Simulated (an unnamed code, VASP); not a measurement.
## Two plane-wave programs on HgTe

File POSCAR:

```
HgTe
1.0
    4.9357676072      0.0000000000      0.0000000000
   -2.4678838036      4.2745001350      0.0000000000
    0.0000000000      0.0000000000      9.3162514523
Hg Te
3 3
Direct
    0.6907653945      0.6907653945      0.0000000000
    0.3092346055      0.0000000000      0.6666666667
    0.0000000000      0.3092346055      0.3333333333
    0.5113083871      0.5113083871      0.5000000000
    0.4886916129      0.0000000000      0.1666666667
    0.0000000000      0.4886916129      0.8333333333
```

INCAR.step1

```
  PREC = Accurate
  ENCUT = 550
  ISMEAR = 0
  SIGMA = 0.05
  LREAL = False
  LASPH = True
  NELM = 120
  NBANDS = 36
  GGA = PE
  ALGO = Normal
  EDIFF = 1E-5
  LWAVE = True
  LCHARG = False
  GGA_COMPAT = False
```

INCAR.step2

```
  PREC = Accurate
  ENCUT = 550
  EDIFF = 1E-6
  ISMEAR = 0
  SIGMA = 0.05
  LREAL = False
  LASPH = True
  NELM = 120
  ALGO = Normal
  ISIF = 2
  LWAVE = False
  LCHARG = False
  METAGGA = R2SCAN
  LMIXTAU = True
  NBANDS = 36
  ISTART = 1
  GGA_COMPAT = False
```

The input KPOINTS:

```
Automatic mesh
0
Gamma
  6 6 4
```

Input for the unnamed code:

```yaml
crystal:
  lattice:
    - [4.9357676072, 0.0, 0.0]
    - [-2.4678838036, 4.274500135, 0.0]
    - [0.0, 0.0, 9.3162514523]
  atoms:
    - { symbol: Hg, position: [0.6907653945, 0.6907653945, 0.0] }
    - { symbol: Hg, position: [0.3092346055, 0.0, 0.6666666667] }
    - { symbol: Hg, position: [0.0, 0.3092346055, 0.3333333333] }
    - { symbol: Te, position: [0.5113083871, 0.5113083871, 0.5] }
    - { symbol: Te, position: [0.4886916129, 0.0, 0.1666666667] }
    - { symbol: Te, position: [0.0, 0.4886916129, 0.8333333333] }
basis:
  ecutwfc: 500
kpoints:
  mp_grid: { grid: [6, 6, 4] }
hamiltonian:
  xc: r2scan
scf:
  occupations: { method: gaussian, width: 0.05 }
output:
  forces: true
  stress: true
  eigenvalues: true
```

Alike in both runs: task single point; functional r2SCAN; k mesh 6 × 6 × 4; occupations gaussian, width 0.05 eV; no spin polarisation.

|  | VASP | unnamed code |
| --- | --- | --- |
| version | VASP 6.6.1 | unnamed code |
| potentials or method | VASP PAW PBE potentials, release 64 (Hg, Te) | scalar-relativistic, plane waves, PAW |
| plane-wave cutoff (eV) | 550 | 500 |
| valence electrons in the cell | 54 | 108 |

```csv
,VASP,unnamed code,unnamed code less VASP
gap on the k mesh at the Fermi level (eV),0.94,0.96,+0.023
least direct gap on the mesh (eV),0.94,0.96,+0.023
pressure (GPa),0.9,0.7,-0.15
"traceless stress, the component that is largest in VASP (GPa)",1.64,1.65,+0.008
rms of the force components (eV/Å),0.006,0.015,+0.0091
```

VASP's potentials were made for PBE, not for r2SCAN. Atom by atom the forces differ by 0.017 eV/Å (rms over components). VASP's potentials hold 54 valence electrons a cell and the unnamed code's 108, so a difference there can come from the potentials and not from the codes.

Neither program's run includes spin-orbit coupling.

Cost of the runs:

- unnamed code: 79 s of wall time on 1 thread of an Intel Xeon at 2.5 GHz (Skylake/Cascade Lake), started by `dft run input.yaml --threads 1 --pin off --max-ram 2560MiB --backend cpu --events-out ev --progress --plain --runs-dir out`.

Each time is that of a single run on a shared host, so it is rough. A run may also have computed things that aren't shown. The unnamed code was a development build. These times show the scale of the cost.
